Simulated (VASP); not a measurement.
Write the native input for VASP 6.6.1 that does the following.

```yaml
Task: single point
Functional: PBEsol
Potentials_or_basis: VASP PAW PBE potentials, release 64 (Ba_sv, O, Hf_pv)
Cutoff: 600 eV
k_mesh: 6 × 6 × 6
Occupations: gaussian, width 0.02 eV
Spin: no spin polarisation
Dipole_correction: no
Further_INCAR_settings: ALGO = Normal; EDIFF = 1e-06; NBANDS = 27
```

The structure of BaHfO3 lies in POSCAR:

```
BaHfO3
1.0
    3.9701864740      0.0000000000      0.0000000000
    0.0000000000      3.9701864740      0.0000000000
    0.0000000000      0.0000000000      4.3148506482
Ba O Hf
1 3 1
Direct
    0.0000000000      0.0000000000      0.0000000000
    0.5000000000      0.5000000000      0.0000000000
    0.0000000000      0.5000000000      0.5000000000
    0.5000000000      0.0000000000      0.5000000000
    0.5000000000      0.5000000000      0.5000000000
```

These files were run (other wordings do the same):

INCAR

```
SYSTEM = BaHfO3
  PREC = Accurate
  ENCUT = 600
  EDIFF = 1E-6
  ISMEAR = 0
  SIGMA = 0.02
  LREAL = .False.
  LASPH = .True.
  NELM = 120
  ALGO = Normal
  ISIF = 2
  LWAVE = .False.
  LCHARG = .False.
  GGA = PS
  NBANDS = 27
  GGA_COMPAT = .False.
```

KPOINTS

```
Automatic mesh
0
Gamma
  6 6 6
  0 0 0
```

Potentials or basis: VASP PAW PBE potentials, release 64 (Ba_sv, O, Hf_pv).

Launch:

```bash
$ cat potpaw_PBE.64/Ba_sv/POTCAR potpaw_PBE.64/O/POTCAR potpaw_PBE.64/Hf_pv/POTCAR > POTCAR
$ mpirun -np 1 vasp_std > vasp.out
```

Results of the run:

```json
{
 "Pressure": "12.5 GPa",
 "Band gap on the k mesh": "3.33 eV (least direct gap 3.48 eV)"
}
```

Caveat: the stress differs along the axes, from -4 to 21 GPa; the PAW data sets were made with another functional, which shifts forces and pressure a little; spin-orbit coupling is left out, which moves the levels of the heavy elements.

It took 74 s on 1 thread of Intel(R) Xeon(R) Processor (Emerald Rapids), on a shared host, peak memory 0.24 GiB.
